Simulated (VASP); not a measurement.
# Y (Fd-3m) in VASP: notebook

Runs on Y. Level: BLYP. Tasks: single point.

Program: VASP 6.6.1. These are calculated values, not measurements. Logs are shortened: lines on timing, memory, paths and dates and some standing lists are left out, and cuts for length are marked.

## (1) The cell of the first run

It takes space group Fd-3m (No. 227, cubic). Conventional cell: a = 7.360 Å, b = 7.360 Å, c = 7.360 Å, α = 90.00°, β = 90.00°, γ = 90.00°. Y (site symmetry -43m) has 4 Y at 3.19 Å within 4.2 Å.

This isn't the form of Y at room conditions, which is hcp.

## (2) Single point, BLYP (49.84 Å³/atom)

File INCAR:

```
SYSTEM = Y
PREC = Accurate ; ENCUT = 520
EDIFF = 1E-6 ; ISMEAR = -1
SIGMA = 0.1 ; LREAL = .FALSE.
LASPH = .TRUE. ; NELM = 60
ALGO = Normal ; ISIF = 2
LWAVE = .FALSE. ; LCHARG = .FALSE.
GGA = B5 ; ALDAX = 1.0
AGGAX = 1.0 ; AGGAC = 1.0
ALDAC = 0.0 ; NBANDS = 18
```

File KPOINTS:

```
Automatic mesh
0
G
  8 8 8
  0 0 0
```

File POSCAR:

```
Y
1.0
    0.0000000000      3.6800680270      3.6800680270
    3.6800680270      0.0000000000      3.6800680270
    3.6800680270      3.6800680270      0.0000000000
Y
2
Direct
    0.1250000000      0.1250000000      0.1250000000
    0.8750000000      0.8750000000      0.8750000000
```

Potentials or basis: VASP PAW PBE potentials, release 64 (Y_sv).

Launch:

```bash
$ cat potpaw_PBE.64/Y_sv/POTCAR > POTCAR
$ mpirun -np 1 vasp_std > vasp.out
```

OUTCAR:

```text
SYSTEM = Y
   PREC = Accurate
   ENCUT = 520
   EDIFF = 1E-6
   ISMEAR = -1
   LREAL = .FALSE.
   LASPH = .TRUE.
   NELM = 60
   ISIF = 2
   GGA = B5

 ion  position               nearest neighbor table
   1  0.125  0.125  0.125-   2 3.19   2 3.19   2 3.19   2 3.19
   2  0.875  0.875  0.875-   1 3.19   1 3.19   1 3.19   1 3.19

  LATTYP: Found a face centered cubic cell.
 ALAT       =     7.3601360540

  Lattice vectors:

 A1 = (   0.0000000000,   3.6800680270,   3.6800680270)
 A2 = (   3.6800680270,   0.0000000000,   3.6800680270)
 A3 = (   3.6800680270,   3.6800680270,   0.0000000000)

Analysis of symmetry for initial positions (statically):
=====================================================================
 Subroutine PRICEL returns:
 Original cell was already a primitive cell.

 Routine SETGRP: Setting up the symmetry group for a
 face centered cubic supercell.

 Subroutine GETGRP returns: Found 48 space group operations
 (whereof 12 operations were pure point group operations)
 out of a pool of 48 trial point group operations.

The static configuration has the point symmetry D_3d.
 The point group associated with its full space group is O_h .

Analysis of symmetry for dynamics (positions and initial velocities):
=====================================================================
 Subroutine PRICEL returns:
 Original cell was already a primitive cell.

 Routine SETGRP: Setting up the symmetry group for a
 face centered cubic supercell.

 Subroutine GETGRP returns: Found 48 space group operations
 (whereof 12 operations were pure point group operations)
 out of a pool of 48 trial point group operations.

The dynamic configuration has the point symmetry D_3d.
 The point group associated with its full space group is O_h .

 Subroutine INISYM returns: Found 48 space group operations
 (whereof 12 operations are pure point group operations),
 and found     1 'primitive' translations

----------------------------------------------------------------------------------------

                                     Primitive cell

  volume of cell :      99.6776

  direct lattice vectors                    reciprocal lattice vectors
     0.000000000  3.680068027  3.680068027    -0.135867054  0.135867054  0.135867054
     3.680068027  0.000000000  3.680068027     0.135867054 -0.135867054  0.135867054
     3.680068027  3.680068027  0.000000000     0.135867054  0.135867054 -0.135867054

  length of vectors
[... 80 lines left out ...]
   ENCUT  =  520.0 eV  38.22 Ry    6.18 a.u.   9.68  9.68  9.68*2*pi/ulx,y,z
   NELM   =     60;   NELMIN=  2; NELMDL= -5     # of ELM steps
   EDIFF  = 0.1E-05   stopping-criterion for ELM
   LREAL  =      F    real-space projection
   EDIFFG = 0.1E-04   stopping-criterion for IOM
   NSW    =      0    number of steps for IOM
   IBRION =     -1    ionic relax: 0-MD 1-quasi-New 2-CG
   NFREE  =      0    steps in history (QN), initial steepest desc. (CG)
   ISIF   =      2    stress and relaxation
   ISYM   =      2    0-nonsym 1-usesym 2-fastsym
   POTIM  = 0.5000    time-step for ionic-motion
   TEBEG  =    0.0;   TEEND  =   0.0 temperature during run
   PSTRESS=    0.0 pullay stress
   NELECT =      22.0000    total number of electrons
   NUPDOWN=      -1.0000    fix difference up-down
   EMIN   =  10.00;   EMAX   =-10.00  energy-range for DOS
   EFERMI =   0.00;   METHOD = LEGACY
   ISMEAR =    -1;   SIGMA  =   0.10  broadening in eV -4-tet -1-fermi 0-gaus
   EFERMI_NEDOS =   21; number of points for ismear=-14 and -15
   IALGO  =     38    algorithm
   IMIX   =      4    mixing-type and parameters
     AMIX     =   0.40;   BMIX     =  1.00
     AMIX_MAG =   1.60;   BMIX_MAG =  1.00
  volume/ion in A,a.u.               =      49.84       336.33
  Fermi-wavevector in a.u.,A,eV,Ry     =   0.989350  1.869600 13.317560  0.978813
  Thomas-Fermi vector in A             =   2.120942
   LORBIT       =      0    0 simple, 1 ext, 2 COOP (PROOUT), +10 PAW based schemes
   GGA     = B5    functional components
   LHFCALC =     F    Hartree Fock is set to
   AEXX    =    0.0000 exact exchange contribution
   IVDW    =     0    specifies the selected vdW correction
   LEPSILON=     F    determine dielectric tensor
   LRPA    =     F    only Hartree local field effects (RPA)
 non-spin polarized calculation
  energy-cutoff  :      520.00
  volume of cell :       99.68
 maximum number of plane-waves:      2733
   NGX = 19   NGY = 19   NGZ = 19

 number of electron      22.0000001 magnetization

 Free energy of the ion-electron system (eV)
  ---------------------------------------------------
  ext. energy  EPLUGINS =         0.00000000
  ---------------------------------------------------
  free energy    TOTEN  =        -7.61982477 eV

  energy without entropy =       -7.42733081  energy(sigma->0) =       -7.52357779

 E-fermi :   1.3431     XC(G=0):  -7.1332

 val. band max:        1.3337416611   @ k =  -0.1250   0.1250   0.0000
 cond. band min:       1.3505095867   @ k =  -0.3750   0.1250   0.0000
 fundamental gap:      0.0167679256
 Fermi energy:         1.3431201531

 k-point     1 :       0.0000    0.0000    0.0000
  band No.  band energies     occupation
      1     -41.9336      2.00000
      2     -41.7610      2.00000
      3     -22.1451      2.00000
      4     -22.1451      2.00000
      5     -22.1451      2.00000
      6     -21.7215      2.00000
[... 481 lines left out ...]
      5     -22.0547      2.00000
      6     -21.8184      2.00000
[... 10 lines left out ...]
     17       3.6177      0.00000
     18       4.7327      0.00000

 [... further k-points ...]

------------------------ aborting loop because EDIFF is reached ----------------------------------------

  FORCE on cell =-STRESS in cart. coord.  units (eV):
  Direction    XX          YY          ZZ          XY          YZ          ZX
  --------------------------------------------------------------------------------------
  -------------------------------------------------------------------------------------
  Total        0.2670275      0.2670275      0.2670275      0.0000000      0.0000000      0.0000000
  in kB        4.2920928      4.2920928      4.2920928      0.0000000      0.0000000      0.0000000
  external PRESSURE =       4.2920928 kB  Pullay stress =       0.0000000 kB

 VOLUME and BASIS-vectors are now :
 -----------------------------------------------------------------------------
  energy-cutoff  :      520.00
  volume of cell :       99.68
      direct lattice vectors                 reciprocal lattice vectors
     0.000000000  3.680068027  3.680068027    -0.135867054  0.135867054  0.135867054
     3.680068027  0.000000000  3.680068027     0.135867054 -0.135867054  0.135867054
     3.680068027  3.680068027  0.000000000     0.135867054  0.135867054 -0.135867054

 POSITION                                       TOTAL-FORCE (eV/Angst)
 -----------------------------------------------------------------------------------
      0.92002      0.92002      0.92002        -0.000000     -0.000000     -0.000000
      6.44012      6.44012      6.44012         0.000000      0.000000      0.000000
 -----------------------------------------------------------------------------------
    total drift:                                0.000000      0.000000     -0.000000

  FREE ENERGIE OF THE ION-ELECTRON SYSTEM (eV)
  ---------------------------------------------------
  free  energy   TOTEN  =        -7.6198247717 eV

  energy  without entropy=       -7.4273308078  energy(sigma->0) =       -7.52357779
```

Wall time 36 s (1 thread of Intel Xeon 6975P-C (Granite Rapids), shared host); peak memory 0.26 GiB.

What came out:

```yaml
Free_energy: -7.6198 eV
Pressure: 0.4 GPa
Band_gap_on_the_k_mesh: zero (bands 11 and 12 overlap by 0.98 eV)
```

Caveat: the PAW data sets were made with another functional, which shifts forces and pressure a little.

## (3) Single point, BLYP (52.10 Å³/atom)

This run uses another cell than the first one, of 52.10 Å³/atom.

File INCAR:

```
  PREC = Accurate
  ENCUT = 520
  EDIFF = 1E-7
  ISMEAR = -1
  SIGMA = 0.1
  LREAL = False
  LASPH = True
  NELM = 80
  ALGO = Normal
  ISIF = 2
  LWAVE = False
  LCHARG = True
  GGA = B5
  ALDAX = 1.0
  AGGAX = 1.0
  AGGAC = 1.0
  ALDAC = 0.0
  LELF = True
  LVHAR = True
  NBANDS = 18
```

File KPOINTS:

```
Automatic mesh
0
Gamma
  8 8 8
```

File POSCAR:

```
Y
1.0
    0.0000000000      3.7350025145      3.7350025145
    3.7350025145      0.0000000000      3.7350025145
    3.7350025145      3.7350025145      0.0000000000
Y
2
Direct
    0.1250000000      0.1250000000      0.1250000000
    0.8750000000      0.8750000000      0.8750000000
```

Potentials or basis: VASP PAW PBE potentials, release 64 (Y_sv).

Launch:

```bash
$ cat potpaw_PBE.64/Y_sv/POTCAR > POTCAR
$ mpirun -np 1 vasp_std > vasp.out
```

Wall time 43 s (1 thread of Intel Xeon 6975P-C (Granite Rapids), shared host); peak memory 0.26 GiB.

The run converged. Its results:

```yaml
Free_energy: -7.6301 eV
Pressure: 0.3 GPa
Band_gap_on_the_k_mesh: zero (bands 11 and 12 overlap by 1.04 eV)
```

Levels at points of the mesh, in eV from the Fermi level:
```tsv
k point	band 9	band 10	band 11	band 12	band 13	band 14
(0.00, 0.00, 0.00)	-3.38	0.09	0.09	0.35	0.35	0.35
(0.50, 0.00, 0.00)	-1.83	-0.37	0.10	0.10	0.27	0.42
(0.50, 0.50, 0.00)	-0.63	-0.63	-0.52	-0.52	0.52	0.52
```

Caveat: the PAW data sets were made with another functional, which shifts forces and pressure a little.

## (4) Single point, BLYP (54.37 Å³/atom)

This run uses another cell than the first one, of 54.37 Å³/atom.

File INCAR:

```
PREC     = Accurate       # precision mode
ENCUT    = 520            # plane-wave cutoff, eV
EDIFF    = 1E-6           # SCF threshold, eV
ISMEAR   = -1             # smearing method
SIGMA    = 0.1            # smearing width, eV
LREAL    = F              # projectors in reciprocal space
LASPH    = T              # aspherical terms in the spheres
NELM     = 100            # most SCF steps
ALGO     = Normal         # electronic algorithm
ISIF     = 2              # what is computed and relaxed
LWAVE    = F              # write WAVECAR
LCHARG   = F              # write CHGCAR
GGA      = B5             # functional
ALDAX    = 1.0          
AGGAX    = 1.0          
AGGAC    = 1.0          
ALDAC    = 0.0          
NBANDS   = 18             # bands
```

File KPOINTS:

```
regular mesh
0
Gamma
  8 8 8
```

File POSCAR:

```
Y
1.0
    0.0000000000      3.7883669031      3.7883669031
    3.7883669031      0.0000000000      3.7883669031
    3.7883669031      3.7883669031      0.0000000000
Y
2
Direct
    0.1250000000      0.1250000000      0.1250000000
    0.8750000000      0.8750000000      0.8750000000
```

Launch:

```bash
$ cat potpaw_PBE.64/Y_sv/POTCAR > POTCAR
$ mpirun -np 1 vasp_std > vasp.out
```

It took 32 s on 1 thread of Intel Xeon 6975P-C (Granite Rapids), shared host; peak memory 0.26 GiB.

The run converged. Its results:

| Item | Value |
| --- | --- |
| Free energy | -7.6361 eV |
| Pressure | 0.1 GPa |
| Band gap on the k mesh | zero (bands 11 and 12 overlap by 0.97 eV) |

Levels at points of the mesh, in eV from the Fermi level:
| k point | band 7 | band 8 | band 9 | band 10 | band 11 | band 12 | band 13 | band 14 | band 15 | band 16 |
| --- | --- | --- | --- | --- | --- | --- | --- | --- | --- | --- |
| (0.00, 0.00, 0.00) | -23.21 | -23.21 | -3.34 | 0.12 | 0.12 | 0.32 | 0.32 | 0.32 | 1.62 | 1.62 |
| (0.50, 0.00, 0.00) | -23.17 | -23.17 | -1.86 | -0.36 | 0.13 | 0.13 | 0.23 | 0.41 | 0.41 | 2.26 |
| (0.50, 0.50, 0.00) | -23.14 | -23.14 | -0.66 | -0.66 | -0.51 | -0.51 | 0.51 | 0.51 | 1.74 | 1.74 |

Caveat: the PAW data sets were made with another functional, which shifts forces and pressure a little.

[end of part 1 of 2]
